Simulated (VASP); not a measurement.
# FeBi (Fm-3m) in VASP: further runs

FeBi is run at these levels: PBE; tasks: single point.

All numbers are computed with VASP 6.6.1; they aren't measurements. Logs are shortened: lines on timing, memory, paths and dates and some standing lists are left out, and cuts for length are marked.

## 1. The cell of the first run

Symmetry: Fm-3m, No. 225, cubic system. The conventional cell has a = 5.717 Å, b = 5.717 Å, c = 5.717 Å, α = 90.00°, β = 90.00°, γ = 90.00°. Within 3.8 Å of Fe (site symmetry m-3m) lie 6 Bi at 2.86 Å. Within 3.8 Å of Bi (site symmetry m-3m) lie 6 Fe at 2.86 Å.

## 2. Single point, PBE, collinear spin, ferromagnetic start (23.36 Å³/atom)

Contents of INCAR:

```
SYSTEM = FeBi
PREC = Accurate ; ENCUT = 690
EDIFF = 1E-6 ; ISMEAR = 0
SIGMA = 0.05 ; LREAL = .False.
LASPH = .True. ; NELM = 200
ALGO = Normal ; ISIF = 2
LWAVE = .False. ; LCHARG = .False.
ISPIN = 2 ; MAGMOM = 3.02 0
LORBIT = 11 ; LMAXMIX = 4
GGA = PE ; NBANDS = 26
GGA_COMPAT = .False.
```

Contents of KPOINTS:

```
regular mesh
0
Gamma
  10 10 10
  0 0 0
```

Contents of POSCAR:

```
FeBi
1.0
    0.0000000000      2.8585584281      2.8585584281
    2.8585584281      0.0000000000      2.8585584281
    2.8585584281      2.8585584281      0.0000000000
Fe Bi
1 1
Direct
    0.5000000000      0.5000000000      0.5000000000
    0.0000000000      0.0000000000      0.0000000000
```

Potentials or basis: VASP PAW PBE potentials, release 64 (Fe_sv, Bi_d).

Run with:

```sh
cat potpaw_PBE.64/Fe_sv/POTCAR potpaw_PBE.64/Bi_d/POTCAR > POTCAR
mpirun -np 1 vasp_std > vasp.out
```

OUTCAR:

```text
SYSTEM = FeBi
   PREC = Accurate
   ENCUT = 690
   EDIFF = 1E-6
   ISMEAR = 0
   LREAL = .False.
   LASPH = .True.
   NELM = 200
   ISIF = 2
   ISPIN = 2
   LORBIT = 11
   GGA = PE

 ion  position               nearest neighbor table
   1  0.500  0.500  0.500-   2 2.86   2 2.86   2 2.86   2 2.86   2 2.86   2 2.86
   2  0.000  0.000  0.000-   1 2.86   1 2.86   1 2.86   1 2.86   1 2.86   1 2.86

  LATTYP: Found a face centered cubic cell.
 ALAT       =     5.7171168562

  Lattice vectors:

 A1 = (   0.0000000000,   2.8585584281,   2.8585584281)
 A2 = (   2.8585584281,   0.0000000000,   2.8585584281)
 A3 = (   2.8585584281,   2.8585584281,   0.0000000000)

Analysis of symmetry for initial positions (statically):
=====================================================================
 Subroutine PRICEL returns:
 Original cell was already a primitive cell.

 Routine SETGRP: Setting up the symmetry group for a
 face centered cubic supercell.

 Subroutine GETGRP returns: Found 48 space group operations
 (whereof 48 operations were pure point group operations)
 out of a pool of 48 trial point group operations.

The static configuration has the point symmetry O_h .

Analysis of symmetry for dynamics (positions and initial velocities):
=====================================================================
 Subroutine PRICEL returns:
 Original cell was already a primitive cell.

 Routine SETGRP: Setting up the symmetry group for a
 face centered cubic supercell.

 Subroutine GETGRP returns: Found 48 space group operations
 (whereof 48 operations were pure point group operations)
 out of a pool of 48 trial point group operations.

The dynamic configuration has the point symmetry O_h .

Analysis of structural, dynamic, and magnetic symmetry:
=====================================================================
 Subroutine PRICEL returns:
 Original cell was already a primitive cell.

 Routine SETGRP: Setting up the symmetry group for a
 face centered cubic supercell.

 Subroutine GETGRP returns: Found 48 space group operations
 (whereof 48 operations were pure point group operations)
 out of a pool of 48 trial point group operations.

The overall configuration has the point symmetry O_h .

 Subroutine INISYM returns: Found 48 space group operations
 (whereof 48 operations are pure point group operations),
 and found     1 'primitive' translations

----------------------------------------------------------------------------------------

                                     Primitive cell

  volume of cell :      46.7166

  direct lattice vectors                    reciprocal lattice vectors
     0.000000000  2.858558428  2.858558428    -0.174913339  0.174913339  0.174913339
     2.858558428  0.000000000  2.858558428     0.174913339 -0.174913339  0.174913339
     2.858558428  2.858558428  0.000000000     0.174913339  0.174913339 -0.174913339

  length of vectors
     4.042612098  4.042612098  4.042612098     0.302958790  0.302958790  0.302958790

  position of ions in fractional coordinates (direct lattice)
     0.500000000  0.500000000  0.500000000
     0.000000000  0.000000000  0.000000000

  ion indices of the primitive-cell ions
   primitive index   ion index
                 1           1
                 2           2

----------------------------------------------------------------------------------------

 KPOINTS: regular mesh

Automatic generation of k-mesh.
 Grid dimensions read from file:
 generate k-points for:   10   10   10

 Generating k-lattice:

  Cartesian coordinates                     Fractional coordinates (reciprocal lattice)
    -0.017491334  0.017491334  0.017491334     0.100000000  0.000000000  0.000000000
     0.017491334 -0.017491334  0.017491334     0.000000000  0.100000000  0.000000000
     0.017491334  0.017491334 -0.017491334     0.000000000  0.000000000  0.100000000

  Length of vectors
     0.030295879  0.030295879  0.030295879

  Shift w.r.t. Gamma in fractional coordinates (k-lattice)
     0.000000000  0.000000000  0.000000000

 Subroutine IBZKPT returns following result:
 ===========================================

 Found     47 irreducible k-points:

 Following reciprocal coordinates:
            Coordinates               Weight
  0.000000  0.000000  0.000000      1.000000
  0.100000  0.000000  0.000000      8.000000
  0.200000  0.000000  0.000000      8.000000
  0.300000  0.000000  0.000000      8.000000
  0.400000  0.000000  0.000000      8.000000
  0.500000  0.000000  0.000000      4.000000
[... 16 lines left out ...]
  0.300000  0.300000  0.000000      6.000000
  0.400000  0.300000  0.000000     24.000000
 [... further k-points ...]
   k-points           NKPTS =     47   k-points in BZ     NKDIM =     47   number of bands    NBANDS=     26
   number of dos      NEDOS =    301   number of ions     NIONS =      2
   total plane-waves  NPLWV =  46656
   dimension x,y,z NGX =    36 NGY =   36 NGZ =   36
   dimension x,y,z NGXF=    72 NGYF=   72 NGZF=   72
   ions per type =               1   1
   NGX,Y,Z   is equivalent  to a cutoff of  14.80, 14.80, 14.80 a.u.
   NGXF,Y,Z  is equivalent  to a cutoff of  29.61, 29.61, 29.61 a.u.
 SYSTEM =  FeBi
   PREC   = accura    normal or accurate (medium, high low for compatibility)
   ISTART =      0    job   : 0-new  1-cont  2-samecut
   ICHARG =      2    charge: 1-file 2-atom 10-const
   ISPIN  =      2    spin polarized calculation?
   LNONCOLLINEAR =      F non collinear calculations
   LSORBIT =      F    spin-orbit coupling
   LASPH  =      T    aspherical Exc in radial PAW
   ENCUT  =  690.0 eV  50.71 Ry    7.12 a.u.   8.66  8.66  8.66*2*pi/ulx,y,z
   NELM   =    200;   NELMIN=  2; NELMDL= -5     # of ELM steps
   EDIFF  = 0.1E-05   stopping-criterion for ELM
   LREAL  =      F    real-space projection
   EDIFFG = 0.1E-04   stopping-criterion for IOM
   NSW    =      0    number of steps for IOM
   IBRION =     -1    ionic relax: 0-MD 1-quasi-New 2-CG
   NFREE  =      0    steps in history (QN), initial steepest desc. (CG)
   ISIF   =      2    stress and relaxation
   ISYM   =      2    0-nonsym 1-usesym 2-fastsym
   POTIM  = 0.5000    time-step for ionic-motion
   TEBEG  =    0.0;   TEEND  =   0.0 temperature during run
   PSTRESS=    0.0 pullay stress
   NELECT =      31.0000    total number of electrons
   NUPDOWN=      -1.0000    fix difference up-down
   EMIN   =  10.00;   EMAX   =-10.00  energy-range for DOS
   EFERMI =   0.00;   METHOD = LEGACY
   ISMEAR =     0;   SIGMA  =   0.05  broadening in eV -4-tet -1-fermi 0-gaus
   EFERMI_NEDOS =   21; number of points for ismear=-14 and -15
   IALGO  =     38    algorithm
   IMIX   =      4    mixing-type and parameters
     AMIX     =   0.40;   BMIX     =  1.00
     AMIX_MAG =   1.60;   BMIX_MAG =  1.00
  volume/ion in A,a.u.               =      23.36       157.63
  Fermi-wavevector in a.u.,A,eV,Ry     =   1.427924  2.698384 27.741816  2.038966
  Thomas-Fermi vector in A             =   2.548041
   LORBIT       =     11    0 simple, 1 ext, 2 COOP (PROOUT), +10 PAW based schemes
   GGA     = PE    functional components
   LHFCALC =     F    Hartree Fock is set to
   AEXX    =    0.0000 exact exchange contribution
   IVDW    =     0    specifies the selected vdW correction
   LEPSILON=     F    determine dielectric tensor
   LRPA    =     F    only Hartree local field effects (RPA)
 spin polarized calculation
 Gauss-broadening in eV      SIGMA  =   0.05
  energy-cutoff  :      690.00
  volume of cell :       46.72
 maximum number of plane-waves:      1937
   NGX = 17   NGY = 17   NGZ = 17

 number of electron      31.0000013 magnetization       2.8857064

 Free energy of the ion-electron system (eV)
  ---------------------------------------------------
  ext. energy  EPLUGINS =         0.00000000
  ---------------------------------------------------
  free energy    TOTEN  =       -10.80140177 eV

  energy without entropy =      -10.79443885  energy(sigma->0) =      -10.79792031

 E-fermi :   8.0081     XC(G=0): -10.7469

 val. band max:        8.0026299487   @ k =   0.4000   0.3000   0.0000
 cond. band min:       8.0099602589   @ k =  -0.2000   0.2000   0.0000
 fundamental gap:      0.0073303102
 Fermi energy:         8.0081467711

 spin component 1

 k-point     1 :       0.0000    0.0000    0.0000
  band No.  band energies     occupation
      1     -80.7941      1.00000
      2     -46.8614      1.00000
      3     -46.8614      1.00000
      4     -46.8614      1.00000
      5     -14.6081      1.00000
      6     -14.6081      1.00000
[... 18 lines left out ...]
     25      16.8168      0.00000
     26      16.8168      0.00000
[... 644 lines left out ...]
      4     -46.8618      1.00000
      5     -14.6200      1.00000
      6     -14.5932      1.00000
[... 18 lines left out ...]
     25      21.6356      0.00000
     26      22.4677      0.00000

 [... further k-points ...]

 spin component 2

 k-point     1 :       0.0000    0.0000    0.0000
  band No.  band energies     occupation
      1     -77.6768      1.00000
      2     -43.8107      1.00000
      3     -43.8107      1.00000
      4     -43.8107      1.00000
      5     -14.6142      1.00000
      6     -14.6142      1.00000
[... 18 lines left out ...]
     25      17.3429      0.00000
     26      17.3429      0.00000
[... 644 lines left out ...]
      4     -43.8112      1.00000
      5     -14.6257      1.00000
      6     -14.5993      1.00000
[... 18 lines left out ...]
     25      21.7723      0.00000
     26      22.7273      0.00000

 [... further k-points ...]

------------------------ aborting loop because EDIFF is reached ----------------------------------------

  FORCE on cell =-STRESS in cart. coord.  units (eV):
  Direction    XX          YY          ZZ          XY          YZ          ZX
  --------------------------------------------------------------------------------------
  -------------------------------------------------------------------------------------
  Total       -1.1108735     -1.1108735     -1.1108735      0.0000000     -0.0000000      0.0000000
  in kB      -38.0981574    -38.0981574    -38.0981574      0.0000000     -0.0000000      0.0000000
  external PRESSURE =     -38.0981574 kB  Pullay stress =       0.0000000 kB

 VOLUME and BASIS-vectors are now :
 -----------------------------------------------------------------------------
  energy-cutoff  :      690.00
  volume of cell :       46.72
      direct lattice vectors                 reciprocal lattice vectors
     0.000000000  2.858558428  2.858558428    -0.174913339  0.174913339  0.174913339
     2.858558428  0.000000000  2.858558428     0.174913339 -0.174913339  0.174913339
     2.858558428  2.858558428  0.000000000     0.174913339  0.174913339 -0.174913339

 POSITION                                       TOTAL-FORCE (eV/Angst)
 -----------------------------------------------------------------------------------
      2.85856      2.85856      2.85856         0.000000     -0.000000      0.000000
      0.00000      0.00000      0.00000        -0.000000      0.000000     -0.000000
 -----------------------------------------------------------------------------------
    total drift:                                0.000000      0.000000      0.000000

  FREE ENERGIE OF THE ION-ELECTRON SYSTEM (eV)
  ---------------------------------------------------
  free  energy   TOTEN  =       -10.8014017656 eV

  energy  without entropy=      -10.7944388545  energy(sigma->0) =      -10.79792031

 total charge

# of ion       s       p       d       tot
------------------------------------------
    1        2.142   5.981   5.596  13.718
    2        1.473   1.469   9.925  12.867
--------------------------------------------------
tot          3.615   7.450  15.521  26.585

 magnetization (x)

# of ion       s       p       d       tot
------------------------------------------
    1        0.035   0.011   2.642   2.688
    2        0.021  -0.091   0.005  -0.065
--------------------------------------------------
tot          0.056  -0.079   2.647   2.624
```

It took 5.6 min on 1 thread of AMD EPYC 7R43 (Zen 3), shared host; peak memory 0.28 GiB.

What came out:

```
Free energy                                           : -10.8014 eV
Pressure                                              : -3.8 GPa
Net moment                                            : 2.89 μB per cell
Site moments                                          : Fe +2.69; Bi -0.07 μB
Valence electrons inside the program's atomic spheres : Fe 13.72; Bi 12.87
```

Levels at points of the mesh, in eV from the Fermi level:
Spin up:
```tsv
k point	band 13	band 14	band 15	band 16	band 17	band 18	band 19	band 20	band 21	band 22
(0.00, 0.00, 0.00)	-2.87	-2.71	-2.71	1.56	1.56	1.56	3.00	7.86	8.61	8.61
(0.50, 0.00, 0.00)	-3.49	-2.64	-2.64	-2.38	2.65	2.65	3.69	5.14	5.14	7.01
(0.50, 0.50, 0.00)	-2.59	-2.54	-2.54	-2.02	-1.27	-1.27	0.48	5.03	11.99	11.99
```
Spin down:
| k point | band 12 | band 13 | band 14 | band 15 | band 16 | band 17 |
| --- | --- | --- | --- | --- | --- | --- |
| (0.00, 0.00, 0.00) | -0.31 | -0.31 | -0.28 | -0.28 | 1.58 | 1.58 |
| (0.50, 0.00, 0.00) | -1.81 | -1.81 | 0.07 | 0.07 | 0.22 | 3.58 |
| (0.50, 0.50, 0.00) | -1.20 | -1.20 | -0.90 | -0.09 | 0.26 | 0.26 |

Caveat: the cell stands under tension; spin-orbit coupling is left out, which moves the levels of the heavy elements.

[end of part 1 of 2]
